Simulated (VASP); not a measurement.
The system is SrO.

```
Sr O
1.0
     4.27003    0.00000    0.00000
    -2.13501    3.69795    0.00000
     0.00000    0.00000    5.14446
Sr O
2 2
Direct
  0.33333 0.66667 0.25000
  0.66667 0.33333 0.75000
  0.66667 0.33333 0.25000
  0.33333 0.66667 0.75000
```

Base run:

* Program: VASP 6.6.1
* Functional: PBE
* Potentials or basis: VASP PAW PBE potentials, release 64 (Sr_sv, O)
* Cutoff: 520 eV
* k mesh: 6 × 6 × 4
* Occupations: gaussian, width 0.01 eV
* Spin: no spin polarisation

Its results: band gap on the k mesh 2.64 eV.

Q: The run is repeated on the same cell with these changes: functional from PBE to HSE06; further incar settings from ALGO = Normal; EDIFF = 1e-08 to ALGO = Normal; EDIFF = 1e-07; NBANDS = 24. What comes out?

A: Band gap on the k mesh 3.98 eV.

Time and hardware: of two timed runs behind this, the shorter took 3.8 min of wall time and the longer 40 min, on 1 to 4 MPI ranks of AMD EPYC 9R45 (Zen 5) or Intel Xeon 6975P-C (Granite Rapids). Shared hosts.
